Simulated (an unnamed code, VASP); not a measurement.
# WS2 in VASP and in the unnamed code

File POSCAR:

```
WS2
1.0
    3.1814117282      0.0000000000      0.0000000000
   -1.5907058641      2.7551833765      0.0000000000
    0.0000000000      0.0000000000     23.6881463475
W S
2 4
Direct
    0.3610048789      0.6805024394      0.6352117310
    0.6666666667      0.3333333333      0.3620565065
    0.3333333333      0.6666666667      0.2962425097
    0.6666666667      0.3333333333      0.5721038223
    0.3333333333      0.6666666667      0.4278961777
    0.6666666667      0.3333333333      0.7037574903
```

INCAR.step1

```
  ALGO = Normal
  EDIFF = 1E-4
  ENCUT = 520
  GGA = PE
  ISMEAR = 0
  LASPH = T
  LCHARG = F
  LREAL = F
  LWAVE = T
  NBANDS = 35
  NELM = 100
  PREC = Accurate
  SIGMA = 0.05
```

The input INCAR.step2:

```
  ALGO = Normal
  EDIFF = 1E-7
  ENCUT = 520
  ISIF = 2
  ISMEAR = 0
  ISTART = 1
  LASPH = T
  LCHARG = T
  LELF = T
  LMIXTAU = T
  LREAL = F
  LVHAR = T
  LWAVE = F
  METAGGA = R2SCAN
  NBANDS = 35
  NELM = 100
  PREC = Accurate
  SIGMA = 0.05
```

The input KPOINTS:

```
k-points
0
Gamma
  12 12 2
```

Input for the unnamed code:

```yaml
crystal:
  lattice:
    - [3.1814117282, 0.0, 0.0]
    - [-1.5907058641, 2.7551833765, 0.0]
    - [0.0, 0.0, 23.6881463475]
  atoms:
    - { symbol: W, position: [0.3610048789, 0.6805024394, 0.635211731] }
    - { symbol: W, position: [0.6666666667, 0.3333333333, 0.3620565065] }
    - { symbol: S, position: [0.3333333333, 0.6666666667, 0.2962425097] }
    - { symbol: S, position: [0.6666666667, 0.3333333333, 0.5721038223] }
    - { symbol: S, position: [0.3333333333, 0.6666666667, 0.4278961777] }
    - { symbol: S, position: [0.6666666667, 0.3333333333, 0.7037574903] }
basis:
  ecutwfc: 500
kpoints:
  mp_grid: { grid: [12, 12, 2] }
hamiltonian:
  xc: r2scan
scf:
  occupations: { method: gaussian, width: 0.05 }
output:
  forces: true
  stress: true
  eigenvalues: true
```

Alike in both runs: task single point; functional r2SCAN; k mesh 12 × 12 × 2; occupations gaussian, width 0.05 eV; no spin polarisation.

|  | VASP | unnamed code |
| --- | --- | --- |
| version | VASP 6.6.1 | unnamed code |
| potentials or method | VASP PAW PBE potentials, release 64 (W_sv, S) | scalar-relativistic, plane waves, PAW |
| plane-wave cutoff (eV) | 520 | 500 |
| valence electrons in the cell | 52 | 52 |

```csv
,VASP,unnamed code,unnamed code less VASP
gap on the k mesh at the Fermi level (eV),1.48,1.46,-0.019
least direct gap on the mesh (eV),1.87,1.87,-0.005
rms of the force components (eV/Å),0.790,0.790,-0.0003
```

VASP's potentials were made for PBE, not for r2SCAN. Atom by atom the forces differ by 0.010 eV/Å (rms over components). With one functional, cell and mesh, what is left measures potentials, basis and numerics.

Spin-orbit coupling is off throughout.

Cost of the runs:

|  | VASP | unnamed code |
| --- | --- | --- |
| wall time | not given | 92 s |
| run on | 1 core | 1 thread |
| processor | virtual AMD Turin | Intel Xeon at 2.7 GHz |
| launch command | `mpirun -np 1 vasp_std > vasp.out` | `dft run input.yaml --threads 1 --pin off --max-ram 2560MiB --backend cpu --events-out ev --progress --plain --runs-dir out` |

Each time is that of a single run on a host shared with other jobs, which can slow it. A time includes anything else that the run computed. The unnamed code was a development build. These times show the scale of the cost.
